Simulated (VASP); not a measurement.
A run of VASP 6.6.1:

The input INCAR:

```
PREC = Accurate
ENCUT = 600
EDIFF = 1E-6
ISMEAR = 0
SIGMA = 0.1
LREAL = F
LASPH = T
NELM = 120
ALGO = Normal
ISIF = 2
LWAVE = F
LCHARG = F
GGA = CA
NBANDS = 34
GGA_COMPAT = F
```

Contents of KPOINTS:

```
Automatic mesh
0
Gamma
  6 6 2
```

The input POSCAR:

```
ScHO2
1.0
    3.2335320624      0.0000000000      0.0000000000
   -1.6167660312      2.8003209100      0.0000000000
    0.0000000000      0.0000000000      9.0621260000
Sc H O
2 2 4
Direct
    0.0000000000      0.0000000000      0.5000000000
    0.0000000000      0.0000000000      0.0000000000
    0.6666666700      0.3333333300      0.7500000000
    0.3333333300      0.6666666700      0.2500000000
    0.6666666700      0.3333333300      0.6155880000
    0.6666666700      0.3333333300      0.8844120000
    0.3333333300      0.6666666700      0.1155880000
    0.3333333300      0.6666666700      0.3844120000
```

Potentials or basis: VASP PAW LDA potentials, release 64 (Sc_sv, H, O).

Launch:

```console
$ cat potpaw_LDA.64/Sc_sv/POTCAR potpaw_LDA.64/H/POTCAR potpaw_LDA.64/O/POTCAR > POTCAR
$ mpirun -np 1 vasp_std > vasp.out
```

Hardware: 1 thread of Intel Xeon 8481C (shared host).

Q: How long does it take, and how much memory?

A: Run time: 62 s on 1 thread of Intel Xeon 8481C, on a shared host, peak memory 0.21 GiB. Counts: scf iterations 14, k points 14.
